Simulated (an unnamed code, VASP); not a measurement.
## One calculation of YGaC2N2, two programs

```
Y Ga C N
1.0
     3.25779   -1.69138    0.01641
     3.25779    1.69138    0.01641
    -0.35276    0.00000    7.28594
Y Ga C N
1 1 2 2
Direct
  0.00000 0.00000 0.50000
  0.00000 0.00000 0.00000
  0.58809 0.58809 0.17868
  0.41191 0.41191 0.82132
  0.68020 0.68020 0.33571
  0.31980 0.31980 0.66429
```

Alike in both runs: functional PBE; k mesh 12 × 12 × 6; occupations gaussian, width 0.1 eV; no spin polarisation.

The unnamed code relaxed the structure, and its values are those at the end. VASP's run is a single point on that final structure, the one shown.

|  | VASP | unnamed code |
| --- | --- | --- |
| version | VASP 6.6.1 | unnamed code |
| potentials or method | VASP PAW PBE potentials, release 64 (Y_sv, Ga_d, C, N) | scalar-relativistic, plane waves, PAW |
| plane-wave cutoff (eV) | 520 | 420 |
| valence electrons in the cell | 42 | 42 |

The unnamed code gave:

| Property | Result |
| --- | --- |
| gap on the k mesh at the Fermi level (eV) | none |
| pressure (GPa) | 0.0 |
| rms of the force components (eV/Å) | 0.001 |

Estimate VASP's values.

gap on the k mesh at the Fermi level (eV): none; pressure (GPa): 0.2; rms of the force components (eV/Å): 0.062.

A gap of «none» marks a metal or a gap that the smearing closes. With one functional, cell and mesh, what is left measures potentials, basis and numerics.

Run times:

|  | unnamed code | VASP |
| --- | --- | --- |
| wall time | 298 s | not given |
| run on | 1 thread | 1 core |
| processor | Arm Neoverse V1 | Intel Xeon 6975P-C (Granite Rapids) |
| launch command | `dft run input.yaml --threads 1 --pin off --max-ram 2560MiB --backend cpu --events-out ev --progress --plain --runs-dir out` | `mpirun -np 1 vasp_std > vasp.out` |

Each time is that of a single run on a shared host, so it is rough. The unnamed code's time covers its whole relaxation, of 9 steps. The unnamed code was a development build. These times show the scale of the cost.
